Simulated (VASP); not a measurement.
Write the native input for VASP 6.6.1 that does the following.

* Task: single point
* Functional: PBE
* Potentials or basis: VASP PAW PBE potentials, release 64 (W_sv)
* Cutoff: 500 eV
* k mesh: 15 × 15 × 15
* Occupations: methfessel-paxton, width 0.1 eV
* Spin: no spin polarisation
* Dipole correction: no
* Further INCAR settings: ALGO = Normal; EDIFF = 1e-06; NBANDS = 13

The structure of W lies in POSCAR:

```
W
1.0
   -1.5887445567      1.5887445567      1.5887445567
    1.5887445567     -1.5887445567      1.5887445567
    1.5887445567      1.5887445567     -1.5887445567
W
1
Direct
    0.0000000000      0.0000000000      0.0000000000
```

The input as run:

INCAR

```
SYSTEM = W
PREC = Accurate
ENCUT = 500
EDIFF = 1E-6
ISMEAR = 1
SIGMA = 0.1
LREAL = .FALSE.
LASPH = .TRUE.
NELM = 120
ALGO = Normal
ISIF = 2
LWAVE = .FALSE.
LCHARG = .TRUE.
GGA = PE
LELF = .TRUE.
LVHAR = .TRUE.
NBANDS = 13
GGA_COMPAT = .FALSE.
```

KPOINTS

```
regular mesh
0
G
  15 15 15
  0 0 0
```

Potentials or basis: VASP PAW PBE potentials, release 64 (W_sv).

Run with:

```console
$ cat potpaw_PBE.64/W_sv/POTCAR > POTCAR
$ mpirun -np 1 vasp_std > vasp.out
```

It gave:

```json
{
  "Pressure": "2.5 GPa",
  "Band gap on the k mesh": "zero (bands 7 and 8 overlap by 5.78 eV)"
}
```

Caveat: spin-orbit coupling is left out, which moves the levels of the heavy elements.

Run time: 15 s on 1 thread of AMD EPYC (Zen 3), with other jobs on the host, peak memory 0.11 GiB.
